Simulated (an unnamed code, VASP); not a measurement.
# Two plane-wave programs on Si2Se

```xyz
6
Lattice="4.9685 0.0000 0.0000 0.0000 7.1983 0.0000 0.0000 0.0000 3.2676" Properties=species:S:1:pos:R:3 pbc="T T T"
Si    0.7053    2.5890    0.0000
Si    4.2632    4.6093    0.0000
Si    3.1896    1.0101    1.6338
Si    1.7789    6.1881    1.6338
Se    0.0000    0.0000    0.0000
Se    2.4842    3.5991    1.6338
```

Change from the starting cell: species swapped into the P2Ru type (Pnnm, No. 58).

Alike in both runs: functional PBE; k mesh 4 × 4 × 6; occupations gaussian, width 0.1 eV; no spin polarisation.

The unnamed code relaxed the structure, and its values are those at the end. VASP's run is a single point on that final structure, the one shown.

|  | VASP | unnamed code |
| --- | --- | --- |
| version | VASP 6.6.1 | unnamed code |
| potentials or method | VASP PAW PBE potentials, release 64 (Si, Se) | scalar-relativistic, plane waves, PAW |
| plane-wave cutoff (eV) | 520 | 420 |
| valence electrons in the cell | 28 | 48 |

VASP gave:

| Property | Result |
| --- | --- |
| gap on the k mesh at the Fermi level (eV) | none |
| pressure (GPa) | 0.1 |
| rms of the force components (eV/Å) | 0.006 |

Problem. Which values does the unnamed code return?

Solution. gap on the k mesh at the Fermi level (eV): none; pressure (GPa): 0.1; rms of the force components (eV/Å): 0.008.

A gap of «none» marks a metal or a gap that the smearing closes. VASP's potentials hold 28 valence electrons a cell and the unnamed code's 48, so a difference there can come from the potentials and not from the codes.

Cost of the runs:

- unnamed code: 40 s of wall time on 1 thread of an Intel Xeon 6975P-C (Granite Rapids), started by `dft run input.yaml --threads 1 --pin off --max-ram 2560MiB --backend cpu --events-out ev --progress --plain --runs-dir out`.

Each time is that of a single run on a host shared with other jobs, which can slow it. The unnamed code's time covers its whole relaxation, of 12 steps. The unnamed code was a development build. These times show the scale of the cost.
